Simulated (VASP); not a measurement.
Set up this calculation in VASP 6.6.1, as the native input.

- Task: single point
- Functional: LDA
- Potentials or basis: VASP PAW LDA potentials, release 64 (Be, H)
- Cutoff: 520 eV
- k mesh: 5 × 6 × 4
- Occupations: gaussian, width 0.15 eV
- Spin: no spin polarisation
- Dipole correction: no
- Further INCAR settings: LREAL = Auto; ALGO = Normal; EDIFF = 1e-06; NBANDS = 30

The structure of Be16H (a cell with a defect) lies in POSCAR:

```
Be16H
1.0
   -2.2900000000     -3.9663960000      0.0000000000
    3.4350000000     -1.9831980000      0.0000000000
    0.0000000000      0.0000000000      7.1768600000
Be H
16 1
Direct
    0.7507818212      0.5003963233      0.0016925229
    0.4993551591      0.3332111541      0.2458210136
    0.7722472722      0.5131441785      0.5010954651
    0.4994032230      0.3325386844      0.7533545311
    0.4993768912     -0.0030750856      0.0018788161
    0.2485878358      0.8337817013      0.2529841741
    0.4994004380     -0.0352163019      0.5015159833
    0.2469618066      0.8334007386      0.7528360592
    0.2479936999      0.5003594098      0.0016810973
   -0.0006194038      0.3328441238      0.2517892226
    0.2265109261      0.5132084486      0.5011034073
   -0.0005959432      0.3324699534      0.7545547774
   -0.0006233231      0.0007378719      0.0029220300
    0.7501239292      0.8337964477      0.2529760926
   -0.0005886863      0.0111254464      0.5030503591
    0.7518322466      0.8333734628      0.7528364772
    0.4993965759      0.3293884014      0.5301485608
```

The input as run:

INCAR

```
SYSTEM = Be16H
PREC     = Accurate       ! precision mode
ENCUT    = 520            ! plane-wave cutoff, eV
EDIFF    = 1E-6           ! SCF threshold, eV
ISMEAR   = 0              ! smearing method
SIGMA    = 0.15           ! smearing width, eV
LREAL    = Auto         
LASPH    = .True.         ! aspherical terms in the spheres
NELM     = 100            ! most SCF steps
ALGO     = Normal         ! electronic algorithm
ISIF     = 2              ! what is computed and relaxed
LWAVE    = .False.        ! write WAVECAR
LCHARG   = .False.        ! write CHGCAR
GGA      = CA             ! functional
NBANDS   = 30             ! bands
```

KPOINTS

```
regular mesh
0
Gamma
  5 6 4
  0 0 0
```

Potentials or basis: VASP PAW LDA potentials, release 64 (Be, H).

Launch:

```console
$ cat potpaw_LDA.64/Be/POTCAR potpaw_LDA.64/H/POTCAR > POTCAR
$ mpirun -np 1 vasp_std > vasp.out
```

It gave:

The pressure is -4.5 GPa. The largest force is 0.021 eV/Å and the band gap on the k mesh is zero (an odd number of electrons rules out a gap without spin polarisation).

It took 4.7 min on 1 thread of Intel(R) Xeon(R) Platinum 8559C (Emerald Rapids) (shared host), peak memory 0.28 GiB.
